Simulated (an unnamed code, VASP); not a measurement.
## One calculation of BaTiO3, two programs

File POSCAR:

```
BaTiO3
1.0
    3.9600700500      0.0000000000      0.0000000000
    0.0000000000      3.9600700500      0.0000000000
    0.0000000000      0.0000000000      3.9600700500
Ba Ti O
1 1 3
Direct
    0.5000000000      0.5000000000      0.5000000000
    0.0000000000      0.0000000000      0.0000000000
    0.0000000000      0.0000000000      0.5000000000
    0.5000000000      0.0000000000      0.0000000000
    0.0000000000      0.5000000000      0.0000000000
```

File INCAR.step1:

```
SYSTEM = BaTiO3
PREC = Accurate
ENCUT = 520
EDIFF = 1E-5
ISMEAR = -1
SIGMA = 0.1
LREAL = .False.
LASPH = .True.
NELM = 120
ALGO = Normal
ISIF = 2
LWAVE = .True.
NBANDS = 28
GGA = PE
GGA_COMPAT = .False.
```

INCAR.step2

```
SYSTEM = BaTiO3
PREC = Accurate
ENCUT = 520
EDIFF = 1E-6
ISMEAR = -1
SIGMA = 0.1
LREAL = .False.
LASPH = .True.
NELM = 120
ALGO = Normal
ISIF = 2
LWAVE = .False.
LCHARG = .True.
GGA = PE
LHFCALC = .True.
HFSCREEN = 0.2079
PRECFOCK = Normal
LELF = .True.
LVHAR = .True.
NBANDS = 28
ISTART = 1
GGA_COMPAT = .False.
```

KPOINTS

```
Automatic mesh
0
Gamma
  2 2 2
  0 0 0
```

Input for the unnamed code:

```yaml
crystal:
  lattice:
    - [3.96007005, 0.0, 0.0]
    - [0.0, 3.96007005, 0.0]
    - [0.0, 0.0, 3.96007005]
  atoms:
    - { symbol: Ba, position: [0.5, 0.5, 0.5] }
    - { symbol: Ti, position: [0.0, 0.0, 0.0] }
    - { symbol: O, position: [0.0, 0.0, 0.5] }
    - { symbol: O, position: [0.5, 0.0, 0.0] }
    - { symbol: O, position: [0.0, 0.5, 0.0] }
kpoints:
  mp_grid: { grid: [2, 2, 2], shift: [0, 0, 0] }
magnetization:
  spin_polarized: false
scf:
  occupations: { method: fermi_dirac }
hamiltonian:
  pseudopotentials: { kind: paw }
  xc: hse06
basis:
  ecutwfc: 420
  fft_grid_basis: typed
output:
  forces: true
  stress: true
  eigenvalues: true
  bader: true
  populations: true
  elf: true
  write_potential: true
  volumetric_format: npy
  dos:
    e_range: [-12, 8]
    de: 0.05
    projected: { site_lists: { Ba: [Ba], O: [O], Ti: [Ti] } }
    method: { smearing: { sigma: 0.1, scheme: gaussian } }
```

Alike in both runs: task single point; functional HSE06; k mesh 2 × 2 × 2; no spin polarisation.

```csv
,VASP,unnamed code
version,VASP 6.6.1,unnamed code
potentials or method,"VASP PAW PBE potentials, release 64 (Ba_sv, Ti_sv, O), cutoff 520 eV",PAW plane waves
occupations,"fermi-dirac, width 0.1 eV",fermi-dirac
valence electrons in the cell,40,40
```

```tsv
	VASP	unnamed code	unnamed code less VASP
pressure (GPa)	6.3	4.9	-1.44
```

The unnamed code's warnings: stress exchange threshold loose, stress scf threshold loose.

The k mesh is coarse, so the values compare programs but aren't converged. Spin-orbit coupling is off throughout.
